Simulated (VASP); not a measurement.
Set up this calculation in VASP 6.6.1, as the native input.

| Item | Value |
| --- | --- |
| Task | single point |
| Functional | HSE06 |
| Potentials or basis | VASP PAW PBE potentials, release 64 (Sr_sv, O) |
| Cutoff | 520 eV |
| k mesh | 4 × 4 × 4 |
| Occupations | fermi-dirac, width 0.05 eV |
| Spin | no spin polarisation |
| Dipole correction | no |
| Grid for exact exchange (PRECFOCK) | Normal |
| Further INCAR settings | ALGO = Normal; EDIFF = 1e-06; NBANDS = 15 |
| Share of exact exchange | 0.25 |
| Screening parameter | 0.2079 1/Å |

Crystal: SrO (rock salt type).

```
Sr O
1.0
     0.00000    2.63421    2.63421
     2.63421    0.00000    2.63421
     2.63421    2.63421    0.00000
Sr O
1 1
Direct
  0.00000 0.00000 0.00000
  0.50000 0.50000 0.50000
```

The input as run:

POSCAR

```
SrO
1.0
    0.0000000000      2.6342144499      2.6342144499
    2.6342144499      0.0000000000      2.6342144499
    2.6342144499      2.6342144499      0.0000000000
Sr O
1 1
Direct
    0.0000000000      0.0000000000      0.0000000000
    0.5000000000      0.5000000000      0.5000000000
```

INCAR.step1

```
SYSTEM = SrO
PREC = Accurate
ENCUT = 520
EDIFF = 1E-5
ISMEAR = -1
SIGMA = 0.05
LREAL = .False.
LASPH = .True.
NELM = 60
ALGO = Normal
ISIF = 2
LWAVE = .True.
LCHARG = .False.
GGA = PE
NBANDS = 15
```

INCAR.step2

```
SYSTEM = SrO
PREC = Accurate
ENCUT = 520
EDIFF = 1E-6
ISMEAR = -1
SIGMA = 0.05
LREAL = .False.
LASPH = .True.
NELM = 60
ALGO = Normal
ISIF = 2
LWAVE = .False.
LCHARG = .False.
GGA = PE
LHFCALC = .True.
HFSCREEN = 0.2079
PRECFOCK = Normal
ISTART = 1
NBANDS = 15
```

KPOINTS

```
Automatic mesh
0
Gamma
  4 4 4
  0 0 0
```

Potentials or basis: VASP PAW PBE potentials, release 64 (Sr_sv, O).

Launch:

```bash
$ cat potpaw_PBE.64/Sr_sv/POTCAR potpaw_PBE.64/O/POTCAR > POTCAR
$ cp INCAR.step1 INCAR
$ mpirun -np 1 vasp_std > vasp.out
$ cp INCAR.step2 INCAR
$ mpirun -np 1 vasp_std > vasp.out
```

It gave:

The pressure is -4.9 GPa. The band gap on the k mesh is 4.75 eV (least direct gap 4.89 eV).

Caveat: the k points lie up to 0.52 Å⁻¹ apart; the PAW data sets were made with another functional, which shifts forces and pressure a little.

Wall time 2.4 min on 1 thread of Intel(R) Xeon(R) 6975P-C (Granite Rapids), on a shared host, peak memory 0.26 GiB.
